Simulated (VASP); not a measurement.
Set up this calculation in VASP 6.6.1, as the native input.

| Property | Result |
| --- | --- |
| Task | single point |
| Functional | PBEsol |
| Potentials or basis | VASP PAW PBE potentials, release 64 (Mg, O) |
| Cutoff | 600 eV |
| k mesh | 12 × 12 × 12 |
| Occupations | gaussian, width 0.05 eV |
| Spin | no spin polarisation |
| Dipole correction | no |
| Further INCAR settings | ALGO = Normal; EDIFF = 1e-06; NBANDS = 14 |

The structure of MgO2 lies in POSCAR:

```
MgO2
1.0
    3.9549420000      0.0000000000      0.0000000000
    2.6526433853      2.9334364309      0.0000000000
    2.6526433853      1.1776405889      2.6866730239
Mg O
1 2
Direct
    0.0000000000      0.0000000000      0.0000000000
    0.4287860000      0.4287860000      0.4287860000
    0.5712140000      0.5712140000      0.5712140000
```

One way to write it, as run:

INCAR

```
SYSTEM = MgO2
  PREC = Accurate
  ENCUT = 600
  EDIFF = 1E-6
  ISMEAR = 0
  SIGMA = 0.05
  LREAL = .False.
  LASPH = .True.
  NELM = 120
  ALGO = Normal
  ISIF = 2
  LWAVE = .False.
  LCHARG = .True.
  GGA = PS
  LELF = .True.
  LVHAR = .True.
  NBANDS = 14
  GGA_COMPAT = .False.
```

KPOINTS

```
regular mesh
0
Gamma
  12 12 12
  0 0 0
```

Potentials or basis: VASP PAW PBE potentials, release 64 (Mg, O).

Command:

```sh
$ cat potpaw_PBE.64/Mg/POTCAR potpaw_PBE.64/O/POTCAR > POTCAR
$ mpirun -np 1 vasp_std > vasp.out
```

Results of the run:

```yaml
Pressure: -5.2 GPa
Largest_force: 0.135 eV/Å
Band_gap_on_the_k_mesh: 2.21 eV
```

Caveat: the cell stands under tension; the PAW data sets were made with another functional, which shifts forces and pressure a little.

Run time: 94 s on 1 thread of Intel(R) Xeon(R) Processor (Emerald Rapids) (shared host), peak memory 0.25 GiB.
